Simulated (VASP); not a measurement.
Input of a VASP 6.6.1 run:

The input POSCAR:

```
BN
1.0
    2.5051775940      0.0000000000      0.0000000000
   -1.2525887970      2.1695474374      0.0000000000
    0.0000000000      0.0000000000      4.2164477516
B N
2 2
Direct
    0.3333333333      0.6666666667     -0.0001657249
    0.6666666667      0.3333333333      0.4998342751
    0.3333333333      0.6666666667      0.3741657249
    0.6666666667      0.3333333333      0.8741657249
```

INCAR.step1

```
SYSTEM = BN
ALGO = Normal
EDIFF = 1E-5
ENCUT = 1460
GGA = PE
GGA_COMPAT = .False.
ISMEAR = 0
LASPH = .True.
LCHARG = .False.
LREAL = .False.
LWAVE = .True.
NBANDS = 16
NELM = 120
PREC = Accurate
SIGMA = 0.02
```

Contents of INCAR.step2:

```
SYSTEM = BN
ALGO = Normal
EDIFF = 1E-6
ENCUT = 1460
GGA_COMPAT = .False.
ISIF = 2
ISMEAR = 0
ISTART = 1
LASPH = .True.
LCHARG = .True.
LELF = .True.
LMIXTAU = .True.
LREAL = .False.
LVHAR = .True.
LWAVE = .False.
METAGGA = R2SCAN
NBANDS = 16
NELM = 120
PREC = Accurate
SIGMA = 0.02
```

File KPOINTS:

```
k-points
0
Gamma
  9 9 6
  0 0 0
```

Potentials or basis: VASP PAW PBE potentials, release 64 (B_h, N_h).

Run with:

```sh
$ cat potpaw_PBE.64/B_h/POTCAR potpaw_PBE.64/N_h/POTCAR > POTCAR
$ cp INCAR.step1 INCAR
$ mpirun -np 1 vasp_std > vasp.out
$ cp INCAR.step2 INCAR
$ mpirun -np 1 vasp_std > vasp.out
```

(1) What does it give for the largest force?

(2) What does it give for the band gap on the k mesh?

Results:

(1) 0.005 eV/Å.

(2) 5.61 eV (least direct gap 8.90 eV).

Caveat: the cell differs from its parent crystal (strained cell); the PAW data sets were made with another functional, which shifts forces and pressure a little.

Time and hardware: the r2SCAN single point behind this (4 atoms in its input) took 3.3 min on one MPI rank of AMD EPYC 7R13 (Zen 3). The host was shared with other jobs.
